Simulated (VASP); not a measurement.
Wanted: the native input for a VASP 6.6.1 run.

- Task: single point
- Functional: PBE
- Dispersion: D3(BJ)
- Potentials or basis: VASP PAW PBE potentials, release 64 (S, Hf_pv, As)
- Cutoff: 400 eV
- k mesh: 12 × 12 × 1
- Occupations: gaussian, width 0.04 eV
- Spin: no spin polarisation
- Dipole correction: yes
- Further INCAR settings: ALGO = Normal; EDIFF = 1e-06; NBANDS = 24; NELMDL = -8

The structure of HfAs2S2 (an interface model) lies in POSCAR:

```
HfAs2S2
1.0
    3.5705761999      0.0000000000      0.0000000000
   -1.7852880999      3.0922096952      0.0000000000
    0.0000000000      0.0000000000     22.4800000000
S Hf As
2 1 2
Direct
    0.3333333333      0.6666666667      0.3372681995
    0.6666666667      0.3333333333      0.4687719690
    0.0000000000      0.0000000000      0.4028941480
    0.3333333333      0.6666666667      0.5963188447
    0.0000000000      0.0000000000      0.6582699704
```

These files were run (other wordings do the same):

INCAR

```
PREC = Accurate ; ENCUT = 400
EDIFF = 1E-6 ; ISMEAR = 0
SIGMA = 0.04 ; LREAL = F
LASPH = T ; NELM = 120
ALGO = Normal ; ISIF = 2
LWAVE = F ; LCHARG = F
LDIPOL = T ; IDIPOL = 3
DIPOL = 0.5 0.5 0.493 ; GGA = PE
IVDW = 12 ; NBANDS = 24
GGA_COMPAT = F ; NELMDL = -8
```

KPOINTS

```
regular mesh
0
Gamma
  12 12 1
```

Potentials or basis: VASP PAW PBE potentials, release 64 (S, Hf_pv, As).

Run with:

```console
$ cat potpaw_PBE.64/S/POTCAR potpaw_PBE.64/Hf_pv/POTCAR potpaw_PBE.64/As/POTCAR > POTCAR
$ mpirun -np 1 vasp_std > vasp.out
```

Results of the run:

The largest force is 0.095 eV/Å and the band gap on the k mesh is 0.19 eV (least direct gap 1.05 eV). The dispersion energy per atom is -0.288 eV.

Caveat: spin-orbit coupling is left out, which moves the levels of the heavy elements.

It took 3 min on 1 thread of Intel(R) Xeon(R) Processor (Emerald Rapids) (shared host), peak memory 0.32 GiB.
